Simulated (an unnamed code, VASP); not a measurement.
## MgO: VASP beside the unnamed code

```xyz
2
Lattice="3.2570 0.0000 0.0000 -1.6285 2.8206 0.0000 0.0000 0.0000 28.0000" Properties=species:S:1:pos:R:3 pbc="T T T"
Mg    0.0000    1.8804   14.2145
O     1.6285    0.9402   13.7855
```

Alike in both runs: task single point; functional PBE; dispersion D3(BJ); k mesh 9 × 9 × 1; occupations gaussian, width 0.02 eV; no spin polarisation.

|  | VASP | unnamed code |
| --- | --- | --- |
| version | VASP 6.6.1 | unnamed code |
| potentials or method | VASP PAW PBE potentials, release 64 (Mg, O) | scalar-relativistic, plane waves, PAW |
| plane-wave cutoff (eV) | 520 | 420 |
| valence electrons in the cell | 8 | 16 |

The unnamed code gave:

| Item | Value |
| --- | --- |
| gap on the k mesh at the Fermi level (eV) | 2.21 |
| least direct gap on the mesh (eV) | 2.26 |
| rms of the force components (eV/Å) | 1.146 |

Question: What did VASP give for the same quantities?

Answer: gap on the k mesh at the Fermi level (eV): 2.20; least direct gap on the mesh (eV): 2.24; rms of the force components (eV/Å): 1.167.

Atom by atom the forces differ by 0.021 eV/Å (rms over components). VASP's potentials hold 8 valence electrons a cell and the unnamed code's 16, so a difference there can come from the potentials and not from the codes.

Run times:

|  | VASP | unnamed code |
| --- | --- | --- |
| wall time | not given | 5.4 s |
| run on | 1 core | 1 thread |
| processor | Intel Xeon 8259CL | Arm Neoverse N1 |
| launch command | `mpirun -np 1 vasp_std > vasp.out` | `dft run input.yaml --threads 1 --pin off --max-ram 3072MiB --backend cpu --events-out ev --progress --plain --runs-dir out` |

Each run was timed once on a host shared with other jobs, which can slow it. A time includes anything else that the run computed. The unnamed code was a development build.
